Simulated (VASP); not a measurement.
Set up this calculation in VASP 6.6.1, as the native input.

- Task: single point
- Functional: PBE
- Dispersion: D3(BJ)
- Potentials or basis: VASP PAW PBE potentials, release 64 (S, Sn_d)
- Cutoff: 400 eV
- k mesh: 12 × 12 × 1
- Occupations: gaussian, width 0.04 eV
- Spin: no spin polarisation
- Dipole correction: yes
- Further INCAR settings: ALGO = Normal; EDIFF = 1e-06; NBANDS = 20; NELMDL = -8

The structure of SnS2 lies in POSCAR:

```
SnS2
1.0
    3.7094705870      0.0000000000      0.0000000000
   -1.8547352935      3.2124957629      0.0000000000
    0.0000000000      0.0000000000     24.3200000000
S Sn
2 1
Direct
    0.3333333333      0.6666666667      0.3016415930
    0.6666666667      0.3333333333      0.4224267781
    0.0000000000      0.0000000000      0.3620208594
```

The input as run:

INCAR

```
SYSTEM = SnS2
ALGO = Normal ; DIPOL = 0.5 0.5 0.362
EDIFF = 1E-6 ; ENCUT = 400
GGA = PE ; GGA_COMPAT = .FALSE.
IDIPOL = 3 ; ISIF = 2
ISMEAR = 0 ; IVDW = 12
LASPH = .TRUE. ; LCHARG = .FALSE.
LDIPOL = .TRUE. ; LREAL = .FALSE.
LWAVE = .FALSE. ; NBANDS = 20
NELM = 120 ; NELMDL = -8
PREC = Accurate ; SIGMA = 0.04
```

KPOINTS

```
k-points
0
G
  12 12 1
  0 0 0
```

Potentials or basis: VASP PAW PBE potentials, release 64 (S, Sn_d).

Run with:

```console
$ cat potpaw_PBE.64/S/POTCAR potpaw_PBE.64/Sn_d/POTCAR > POTCAR
$ mpirun -np 1 vasp_std > vasp.out
```

Results of the run:

```yaml
Largest_force: 0.009 eV/Å
Band_gap_on_the_k_mesh: 1.60 eV (least direct gap 1.82 eV)
Dispersion_energy_per_atom: -0.227 eV
```

Caveat: spin-orbit coupling is left out, which moves the levels of the heavy elements.

Run time: 85 s on 1 thread of Intel Xeon 8481C, with other jobs on the host, peak memory 0.32 GiB.
